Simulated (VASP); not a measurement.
# ZnCu2 (P1) in VASP: further runs

The runs below take ZnCu2 through single point, with PBEsol.

All numbers are computed with VASP 6.6.1; they aren't measurements. Logs are shortened: lines on timing, memory, paths and dates and some standing lists are left out, and cuts for length are marked.

### Step 1. The cell of the first run

The typed cell holds 3 atoms: a = 2.538 Å, b = 2.558 Å, c = 6.311 Å, α = 89.48°, β = 91.57°, γ = 120.26°.

### Step 2. Single point, PBEsol

Input file INCAR:

```
SYSTEM = ZnCu2
PREC = Accurate
ENCUT = 520
EDIFF = 1E-7
ISMEAR = 0
SIGMA = 0.1
LREAL = .FALSE.
LASPH = .TRUE.
NELM = 80
ALGO = Normal
ISIF = 2
LWAVE = .FALSE.
LCHARG = .FALSE.
GGA = PS
NBANDS = 24
```

Input file KPOINTS:

```
regular mesh
0
G
  4 4 1
  0 0 0
```

Input file POSCAR:

```
ZnCu2
1.0
    2.5375797794     -0.0115981594     -0.0350591418
   -1.2788341904      2.2156407759      0.0115947868
   -0.0853928702     -0.0166914713      6.3101088236
Zn Cu
1 2
Direct
   -0.0010596068      0.0026753492      0.0094304986
    0.3154329817      0.6279793371      0.6692065146
    0.6658850160      0.3488944076      0.3426438155
```

Potentials or basis: VASP PAW PBE potentials, release 64 (Zn, Cu).

The run is started by

```
$ cat potpaw_PBE.64/Zn/POTCAR potpaw_PBE.64/Cu/POTCAR > POTCAR
$ mpirun -np 1 vasp_std > vasp.out
```

OUTCAR:

```text
SYSTEM = ZnCu2
   PREC = Accurate
   ENCUT = 520
   EDIFF = 1E-7
   ISMEAR = 0
   LREAL = .FALSE.
   LASPH = .TRUE.
   NELM = 80
   ISIF = 2
   GGA = PS

 ion  position               nearest neighbor table
   1  0.999  0.003  0.009-   3 2.53   3 2.56   2 2.56   2 2.59   3 2.61   2 2.66
   2  0.315  0.628  0.669-   3 2.48   3 2.51   1 2.56   1 2.59   3 2.61   1 2.66
   3  0.666  0.349  0.343-   2 2.48   2 2.51   1 2.53   1 2.56   1 2.61   2 2.61

  LATTYP: Found a triclinic cell.
 ALAT       =     2.5378484583
 B/A-ratio  =     1.0080367801
 C/A-ratio  =     2.4866373124
 COS(alpha) =     0.0090053491
 COS(beta)  =     0.0273311035
 COS(gamma) =     0.5038551161

  Lattice vectors:

 A1 = (   2.5375797794,  -0.0115981594,  -0.0350591418)
 A2 = (   1.2788341904,  -2.2156407759,  -0.0115947868)
 A3 = (   0.0853928702,   0.0166914713,  -6.3101088236)

Analysis of symmetry for initial positions (statically):
=====================================================================
 Subroutine PRICEL returns:
 Original cell was already a primitive cell.

 Routine SETGRP: Setting up the symmetry group for a
 triclinic supercell.

 Subroutine GETGRP returns: Found  1 space group operations
 (whereof  1 operations were pure point group operations)
 out of a pool of  2 trial point group operations.

The static configuration has the point symmetry C_1 .

Analysis of symmetry for dynamics (positions and initial velocities):
=====================================================================
 Subroutine PRICEL returns:
 Original cell was already a primitive cell.

 Routine SETGRP: Setting up the symmetry group for a
 triclinic supercell.

 Subroutine GETGRP returns: Found  1 space group operations
 (whereof  1 operations were pure point group operations)
 out of a pool of  2 trial point group operations.

The dynamic configuration has the point symmetry C_1 .

 Subroutine INISYM returns: Found  1 space group operations
 (whereof  1 operations are pure point group operations),
 and found     1 'primitive' translations

----------------------------------------------------------------------------------------

                                     Primitive cell

  volume of cell :      35.3773

  direct lattice vectors                    reciprocal lattice vectors
     2.537579779 -0.011598159 -0.035059142     0.395200925  0.228072825  0.005951437
    -1.278834190  2.215640776  0.011594787     0.002085261  0.452533871  0.001225260
    -0.085392870 -0.016691471  6.310108824     0.002191916  0.000435651  0.158506687

  length of vectors
     2.537848458  2.558244588  6.310708670     0.456329272  0.452540334  0.158522441

  position of ions in fractional coordinates (direct lattice)
     0.998940393  0.002675349  0.009430499
     0.315432982  0.627979337  0.669206515
     0.665885016  0.348894408  0.342643815

  ion indices of the primitive-cell ions
   primitive index   ion index
                 1           1
                 2           2
                 3           3

----------------------------------------------------------------------------------------

 KPOINTS: regular mesh

Automatic generation of k-mesh.
 Grid dimensions read from file:
 generate k-points for:    4    4    1

 Generating k-lattice:

  Cartesian coordinates                     Fractional coordinates (reciprocal lattice)
     0.098800231  0.057018206  0.001487859     0.250000000  0.000000000  0.000000000
     0.000521315  0.113133468  0.000306315    -0.000000000  0.250000000  0.000000000
     0.002191916  0.000435651  0.158506687    -0.000000000 -0.000000000  1.000000000

  Length of vectors
     0.114082318  0.113135083  0.158522441

  Shift w.r.t. Gamma in fractional coordinates (k-lattice)
     0.000000000  0.000000000  0.000000000

 Subroutine IBZKPT returns following result:
 ===========================================

 Found     10 irreducible k-points:

 Following reciprocal coordinates:
            Coordinates               Weight
  0.000000  0.000000  0.000000      1.000000
  0.250000  0.000000  0.000000      2.000000
  0.500000  0.000000  0.000000      1.000000
  0.000000  0.250000  0.000000      2.000000
  0.250000  0.250000  0.000000      2.000000
  0.500000  0.250000  0.000000      2.000000
 -0.250000  0.250000  0.000000      2.000000
  0.000000  0.500000  0.000000      1.000000
  0.250000  0.500000 -0.000000      2.000000
  0.500000  0.500000  0.000000      1.000000
   k-points           NKPTS =     10   k-points in BZ     NKDIM =     10   number of bands    NBANDS=     24
   number of dos      NEDOS =    301   number of ions     NIONS =      3
   total plane-waves  NPLWV =  19200
   dimension x,y,z NGX =    20 NGY =   20 NGZ =   48
   dimension x,y,z NGXF=    40 NGYF=   40 NGZF=   96
   ions per type =               1   2
   NGX,Y,Z   is equivalent  to a cutoff of  13.10, 13.00, 12.64 a.u.
   NGXF,Y,Z  is equivalent  to a cutoff of  26.20, 25.99, 25.29 a.u.
 SYSTEM =  ZnCu2
   PREC   = accura    normal or accurate (medium, high low for compatibility)
   ISTART =      0    job   : 0-new  1-cont  2-samecut
   ICHARG =      2    charge: 1-file 2-atom 10-const
   ISPIN  =      1    spin polarized calculation?
   LNONCOLLINEAR =      F non collinear calculations
   LSORBIT =      F    spin-orbit coupling
   LASPH  =      T    aspherical Exc in radial PAW
   ENCUT  =  520.0 eV  38.22 Ry    6.18 a.u.   4.72  4.76 11.73*2*pi/ulx,y,z
   NELM   =     80;   NELMIN=  2; NELMDL= -5     # of ELM steps
   EDIFF  = 0.1E-06   stopping-criterion for ELM
   LREAL  =      F    real-space projection
   EDIFFG = 0.1E-05   stopping-criterion for IOM
   NSW    =      0    number of steps for IOM
   IBRION =     -1    ionic relax: 0-MD 1-quasi-New 2-CG
   NFREE  =      0    steps in history (QN), initial steepest desc. (CG)
   ISIF   =      2    stress and relaxation
   ISYM   =      2    0-nonsym 1-usesym 2-fastsym
   POTIM  = 0.5000    time-step for ionic-motion
   TEBEG  =    0.0;   TEEND  =   0.0 temperature during run
   PSTRESS=    0.0 pullay stress
   NELECT =      34.0000    total number of electrons
   NUPDOWN=      -1.0000    fix difference up-down
   EMIN   =  10.00;   EMAX   =-10.00  energy-range for DOS
   EFERMI =   0.00;   METHOD = LEGACY
   ISMEAR =     0;   SIGMA  =   0.10  broadening in eV -4-tet -1-fermi 0-gaus
   EFERMI_NEDOS =   21; number of points for ismear=-14 and -15
   IALGO  =     38    algorithm
   IMIX   =      4    mixing-type and parameters
     AMIX     =   0.40;   BMIX     =  1.00
     AMIX_MAG =   1.60;   BMIX_MAG =  1.00
  volume/ion in A,a.u.               =      11.79        79.58
  Fermi-wavevector in a.u.,A,eV,Ry     =   1.615572  3.052989 35.512208  2.610074
  Thomas-Fermi vector in A             =   2.710298
   LORBIT       =      0    0 simple, 1 ext, 2 COOP (PROOUT), +10 PAW based schemes
   GGA     = PS    functional components
   LHFCALC =     F    Hartree Fock is set to
   AEXX    =    0.0000 exact exchange contribution
   IVDW    =     0    specifies the selected vdW correction
   LEPSILON=     F    determine dielectric tensor
   LRPA    =     F    only Hartree local field effects (RPA)
 non-spin polarized calculation
 Gauss-broadening in eV      SIGMA  =   0.10
  energy-cutoff  :      520.00
  volume of cell :       35.38
 maximum number of plane-waves:       961
 NGX is ok and might be reduce to    20
   NGX =  9   NGY =  9   NGZ = 23

 number of electron      34.0000015 magnetization

 Free energy of the ion-electron system (eV)
  ---------------------------------------------------
  ext. energy  EPLUGINS =         0.00000000
  ---------------------------------------------------
  free energy    TOTEN  =       -10.35257075 eV

  energy without entropy =      -10.34220922  energy(sigma->0) =      -10.34738999

 E-fermi :   6.0024     XC(G=0): -12.9778

 val. band max:        5.9873221383   @ k =   0.5000   0.0000   0.0000
 cond. band min:       7.0364019745   @ k =   0.5000   0.0000   0.0000
 fundamental gap:      1.0490798362
 Fermi energy:         6.0023794527

 k-point     1 :       0.0000    0.0000    0.0000
  band No.  band energies     occupation
      1      -4.1012      2.00000
      2      -1.9009      2.00000
      3      -1.0415      2.00000
      4      -0.9829      2.00000
      5      -0.4055      2.00000
      6      -0.3997      2.00000
[... 16 lines left out ...]
     23      27.7986      0.00000
     24      27.8776      0.00000

 k-point     2 :       0.2500    0.0000    0.0000
  band No.  band energies     occupation
      1      -2.2545      2.00000
      2      -1.3560      2.00000
      3      -1.1604      2.00000
      4      -0.9675      2.00000
      5      -0.5622      2.00000
      6      -0.4949      2.00000
[... 16 lines left out ...]
     23      20.2221      0.00000
     24      21.0093      0.00000

 k-point     3 :       0.5000    0.0000    0.0000
  band No.  band energies     occupation
      1      -1.9402      2.00000
      2      -1.5314      2.00000
      3      -0.7858      2.00000
      4      -0.5956      2.00000
      5      -0.0271      2.00000
      6       1.5309      2.00000
[... 16 lines left out ...]
     23      19.1227      0.00000
     24      20.5278      0.00000

 k-point     4 :       0.0000    0.2500    0.0000
  band No.  band energies     occupation
      1      -2.2928      2.00000
      2      -1.3859      2.00000
      3      -1.1536      2.00000
      4      -0.9692      2.00000
      5      -0.5424      2.00000
      6      -0.4854      2.00000
[... 16 lines left out ...]
     23      19.8116      0.00000
     24      21.3216      0.00000

 k-point     5 :       0.2500    0.2500    0.0000
  band No.  band energies     occupation
      1      -1.3950      2.00000
      2      -1.3127      2.00000
      3      -0.9597      2.00000
      4      -0.8086      2.00000
      5      -0.7519      2.00000
      6       1.7904      2.00000
[... 16 lines left out ...]
     23      15.8668      0.00000
     24      16.7673      0.00000

 k-point     6 :       0.5000    0.2500    0.0000
  band No.  band energies     occupation
      1      -1.3872      2.00000
      2      -1.3142      2.00000
      3      -0.9522      2.00000
      4      -0.8213      2.00000
      5      -0.7573      2.00000
      6       1.7991      2.00000
[... 16 lines left out ...]
     23      16.0998      0.00000
     24      16.6387      0.00000

 k-point     7 :      -0.2500    0.2500    0.0000
  band No.  band energies     occupation
      1      -2.3015      2.00000
      2      -1.3765      2.00000
      3      -1.1508      2.00000
      4      -0.9701      2.00000
      5      -0.5461      2.00000
      6      -0.4860      2.00000
[... 16 lines left out ...]
     23      20.0247      0.00000
     24      21.3146      0.00000

 k-point     8 :       0.0000    0.5000    0.0000
  band No.  band energies     occupation
      1      -1.9565      2.00000
      2      -1.5216      2.00000
      3      -0.7934      2.00000
      4      -0.5788      2.00000
      5      -0.0367      2.00000
      6       1.4323      2.00000
[... 16 lines left out ...]
     23      18.6997      0.00000
     24      20.7063      0.00000

 k-point     9 :       0.2500    0.5000   -0.0000
  band No.  band energies     occupation
      1      -1.3768      2.00000
      2      -1.2964      2.00000
      3      -0.9735      2.00000
      4      -0.8318      2.00000
      5      -0.7687      2.00000
      6       1.7459      2.00000
[... 16 lines left out ...]
     23      16.3286      0.00000
     24      16.5375      0.00000

 k-point    10 :       0.5000    0.5000    0.0000
  band No.  band energies     occupation
      1      -1.9636      2.00000
      2      -1.5168      2.00000
      3      -0.7907      2.00000
      4      -0.5844      2.00000
      5      -0.0363      2.00000
      6       1.5154      2.00000
[... 16 lines left out ...]
     23      18.6962      0.00000
     24      21.3533      0.00000

------------------------ aborting loop because EDIFF is reached ----------------------------------------

  FORCE on cell =-STRESS in cart. coord.  units (eV):
  Direction    XX          YY          ZZ          XY          YZ          ZX
  --------------------------------------------------------------------------------------
  -------------------------------------------------------------------------------------
  Total        1.2313846      1.2652402      1.5198514      0.3693569      0.2390684      0.4185098
  in kB       55.7673554     57.3006168     68.8315333     16.7275563     10.8270097     18.9536125
  external PRESSURE =      60.6331685 kB  Pullay stress =       0.0000000 kB

 VOLUME and BASIS-vectors are now :
 -----------------------------------------------------------------------------
  energy-cutoff  :      520.00
  volume of cell :       35.38
      direct lattice vectors                 reciprocal lattice vectors
     2.537579779 -0.011598159 -0.035059142     0.395200925  0.228072825  0.005951437
    -1.278834190  2.215640776  0.011594787     0.002085261  0.452533871  0.001225260
    -0.085392870 -0.016691471  6.310108824     0.002191916  0.000435651  0.158506687

 POSITION                                       TOTAL-FORCE (eV/Angst)
 -----------------------------------------------------------------------------------
      2.53066     -0.00582      0.02452        -0.011503     -0.043224     -0.144075
     -0.05979      1.37655      4.21899         0.024610      0.086343      0.062358
      1.21430      0.75958      2.14282        -0.013106     -0.043119      0.081717
 -----------------------------------------------------------------------------------
    total drift:                                0.000799     -0.000324     -0.000471

  FREE ENERGIE OF THE ION-ELECTRON SYSTEM (eV)
  ---------------------------------------------------
  free  energy   TOTEN  =       -10.3525707546 eV

  energy  without entropy=      -10.3422092185  energy(sigma->0) =      -10.34738999
```

It took 9.9 s on 1 thread of Intel Xeon Platinum 8559C (Emerald Rapids), shared host; peak memory 0.14 GiB.

What came out:

```yaml
Free_energy: -10.3526 eV
Pressure: 6.1 GPa
Largest_force: 0.151 eV/Å
Band_gap_on_the_k_mesh: zero (band 17 reaches 7.66 eV, above the bottom of band 18 at 4.54 eV)
```

Forces in eV/Å, atoms in the order of the input:
```
Zn  -0.012 -0.043 -0.144
Cu   0.025  0.086  0.062
Cu  -0.013 -0.043  0.082
```

Stress tensor (GPa, compression positive):
```
5.58 1.67 1.90
1.67 5.73 1.08
1.90 1.08 6.88
```

Levels at points of the mesh, in eV from the Fermi level:
| k point | band 13 | band 14 | band 15 | band 16 | band 17 | band 18 | band 19 | band 20 | band 21 | band 22 |
| --- | --- | --- | --- | --- | --- | --- | --- | --- | --- | --- |
| (0.00, 0.00, 0.00) | -2.57 | -2.48 | -1.92 | -1.77 | -1.58 | -1.46 | 7.20 | 8.16 | 20.98 | 21.33 |
| (0.50, 0.00, 0.00) | -1.59 | -1.25 | -1.18 | -0.10 | -0.02 | 1.03 | 3.86 | 5.41 | 6.18 | 12.33 |
| (0.00, 0.50, 0.00) | -1.55 | -1.24 | -1.22 | -0.45 | -0.13 | 1.44 | 3.68 | 4.72 | 6.27 | 12.20 |
| (0.50, 0.50, 0.00) | -1.57 | -1.26 | -1.20 | -0.09 | -0.02 | 1.28 | 3.12 | 4.82 | 6.63 | 11.99 |

Caveat: the k points lie up to 1.00 Å⁻¹ apart; the PAW data sets were made with another functional, which shifts forces and pressure a little.

(Continued in part 2 of 2.)
